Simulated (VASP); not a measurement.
Input of a VASP 6.6.1 run:

The input INCAR:

```
PREC = Accurate ; ENCUT = 500
EDIFF = 1E-6 ; ISMEAR = 0
SIGMA = 0.2 ; LREAL = F
LASPH = T ; NELM = 120
ALGO = Normal ; ISIF = 2
LWAVE = F ; LCHARG = F
GGA = PE ; NBANDS = 40
GGA_COMPAT = F
```

Contents of KPOINTS:

```
regular mesh
0
Gamma
  3 3 3
```

POSCAR

```
HfTe6Mo
1.0
    3.5348810279      2.0408645130      5.7025840898
   -3.5348810279      2.0408645130      5.7025840898
    0.0000000000     -4.0817290260      5.7025840898
Hf Te Mo
1 6 1
Direct
    0.0000000000      0.0000000000      0.0000000000
    0.4324558191      0.7126530963      0.0844697947
    0.0844697947      0.4324558191      0.7126530963
    0.7126530963      0.0844697947      0.4324558191
    0.5675441809      0.2873469037      0.9155302053
    0.9155302053      0.5675441809      0.2873469037
    0.2873469037      0.9155302053      0.5675441809
    0.5000000000      0.5000000000      0.5000000000
```

Potentials or basis: VASP PAW PBE potentials, release 64 (Hf_pv, Te, Mo_sv).

Run with:

```console
$ cat potpaw_PBE.64/Hf_pv/POTCAR potpaw_PBE.64/Te/POTCAR potpaw_PBE.64/Mo_sv/POTCAR > POTCAR
$ mpirun -np 1 vasp_std > vasp.out
```

Question: Estimate the largest force.

Answer: 0.039 eV/Å.

Question: Predict the band gap on the k mesh.

Answer: Zero (bands 30 and 31 overlap by 0.71 eV).

Stress tensor (GPa, compression positive):
```
-0.25  0.00  0.00
 0.00 -0.25  0.00
 0.00  0.00 -0.04
```

Caveat: the k points lie up to 0.36 Å⁻¹ apart, too coarse for converged energies and pressures of a metal; spin-orbit coupling is left out, which moves the levels of the heavy elements.

Cost: the PBE single point behind this (8 atoms in its input) took 2.8 min on one MPI rank of Intel Xeon 8481C. The host was shared, so the time is rough.
